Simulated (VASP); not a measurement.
Set up this calculation in VASP 6.6.1, as the native input.

```yaml
Task: single point
Functional: PBE
Potentials_or_basis: VASP PAW PBE potentials, release 64 (Sn_d, Ge_d, Se)
Cutoff: 520 eV
k_mesh: 4 × 4 × 4
Occupations: gaussian, width 0.1 eV
Spin: no spin polarisation
Dipole_correction: no
Further_INCAR_settings: ALGO = Normal; EDIFF = 1e-06; NBANDS = 39
```

The structure of Sn2GeSe3 lies in POSCAR:

```
Sn2GeSe3
1.0
   -3.2705223200      3.2705223200      4.5883538400
    3.2705223200     -3.2705223200      4.5883538400
    3.2705223200      3.2705223200     -4.5883538400
Sn Ge Se
2 1 3
Direct
    0.5000000000      0.0000000000      0.5000000000
    0.0000000000      0.5000000000      0.5000000000
    0.0000000000      0.0000000000      0.0000000000
    0.7654921300      0.7654921300      0.0000000000
    0.2345078700      0.2345078700      0.0000000000
    0.5000000000      0.5000000000      0.0000000000
```

The cell was generated, and may not be a known phase.

These files were run (other wordings do the same):

INCAR

```
SYSTEM = Sn2GeSe3
  PREC = Accurate
  ENCUT = 520
  EDIFF = 1E-6
  ISMEAR = 0
  SIGMA = 0.1
  LREAL = .False.
  LASPH = .True.
  NELM = 60
  ALGO = Normal
  ISIF = 2
  LWAVE = .False.
  LCHARG = .False.
  GGA = PE
  NBANDS = 39
```

KPOINTS

```
Automatic mesh
0
Gamma
  4 4 4
  0 0 0
```

Potentials or basis: VASP PAW PBE potentials, release 64 (Sn_d, Ge_d, Se).

Run with:

```console
$ cat potpaw_PBE.64/Sn_d/POTCAR potpaw_PBE.64/Ge_d/POTCAR potpaw_PBE.64/Se/POTCAR > POTCAR
$ mpirun -np 1 vasp_std > vasp.out
```

It gave:

```json
{
  "Pressure": "3.6 GPa",
  "Largest force": "2.257 eV/Å",
  "Band gap on the k mesh": "zero (bands 30 and 31 overlap by 0.94 eV)"
}
```

Caveat: the stress differs along the axes, from -5 to 21 GPa; spin-orbit coupling is left out, which moves the levels of the heavy elements; forces of over 1 eV/Å act on the atoms, so gaps and moduli don't describe the material at rest.

Run time: 84 s on 1 thread of Intel(R) Xeon(R) Platinum 8259CL CPU @ 2.50GHz (Skylake/Cascade Lake), on a shared host, peak memory 0.38 GiB.
